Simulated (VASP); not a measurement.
Wanted: the native input for a VASP 6.6.1 run.

* Task: single point
* Functional: PBE
* Potentials or basis: VASP PAW PBE potentials, release 64 (Nb_sv, Te)
* Cutoff: 500 eV
* k mesh: 6 × 6 × 7
* Occupations: fermi-dirac, width 0.05 eV
* Spin: no spin polarisation
* Dipole correction: no
* Further INCAR settings: ALGO = Normal; EDIFF = 1e-06; NBANDS = 16

The structure of NbTe lies in POSCAR:

```
NbTe
1.0
    3.5627280000      0.0000000000      0.0000000000
    0.0000000000      3.5627280000      0.0000000000
    0.0000000000      0.0000000000      3.4257000000
Nb Te
1 1
Direct
    0.5000000000      0.5000000000      0.5000000000
    0.0000000000      0.0000000000      0.0000000000
```

The input as run:

INCAR

```
  ALGO = Normal
  EDIFF = 1E-6
  ENCUT = 500
  GGA = PE
  GGA_COMPAT = F
  ISIF = 2
  ISMEAR = -1
  LASPH = T
  LCHARG = F
  LREAL = F
  LWAVE = F
  NBANDS = 16
  NELM = 120
  PREC = Accurate
  SIGMA = 0.05
```

KPOINTS

```
k-points
0
Gamma
  6 6 7
```

Potentials or basis: VASP PAW PBE potentials, release 64 (Nb_sv, Te).

The run is started by

```bash
$ cat potpaw_PBE.64/Nb_sv/POTCAR potpaw_PBE.64/Te/POTCAR > POTCAR
$ mpirun -np 1 vasp_std > vasp.out
```

It gave:

The pressure is -8.6 GPa. The band gap on the k mesh is zero (an odd number of electrons rules out a gap without spin polarisation).

Caveat: the cell stands under tension; spin-orbit coupling is left out, which moves the levels of the heavy elements; an odd number of electrons without spin polarisation forces a metal; a magnetic or distorted state may lie lower.

It took 24 s on 1 thread of Intel Xeon 8481C, with other jobs on the host, peak memory 0.17 GiB.
